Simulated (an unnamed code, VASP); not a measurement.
## One calculation of NaCl, two programs

```xyz
2
Lattice="0.0000 2.8588 2.8588 2.8588 0.0000 2.8588 2.8588 2.8588 0.0000" Properties=species:S:1:pos:R:3 pbc="T T T"
Na    0.0000    0.0000    0.0000
Cl    2.8588    2.8588    2.8588
```

Alike in both runs: task relaxation of the atoms; functional r2SCAN; k mesh 10 × 10 × 10; occupations fermi-dirac, width 0.02 eV; no spin polarisation.

```csv
,VASP,unnamed code
version,VASP 6.6.1,unnamed code
potentials or method,"VASP PAW PBE potentials, release 64 (Na_pv, Cl)",PAW plane waves
plane-wave cutoff (eV),520,500
valence electrons in the cell,14,16
```

The unnamed code gave:

* gap on the k mesh at the Fermi level, each at its own relaxed structure (eV): 5.73

Question: What did VASP give for the same quantities?

Answer: gap on the k mesh at the Fermi level, each at its own relaxed structure (eV): 5.76.

VASP's potentials were made for PBE, not for r2SCAN. VASP's potentials hold 14 valence electrons a cell and the unnamed code's 16, so a difference there can come from the potentials and not from the codes. The unnamed code's warnings: stress scf threshold loose.

Noted on VASP's run: the relaxation stopped at its first step, so nothing moved.

Time and hardware:

- unnamed code: 5.2 s of wall time on 2 threads of an Arm Neoverse V2, started by `dft run input.yaml --threads 2 --pin off --max-ram 5632MiB --backend cpu --events-out ev --progress --plain --runs-dir out`.

Each run was timed once on a host shared with other jobs, which can slow it. The unnamed code's time covers its whole relaxation. The unnamed code was a development build. These times show the scale of the cost.
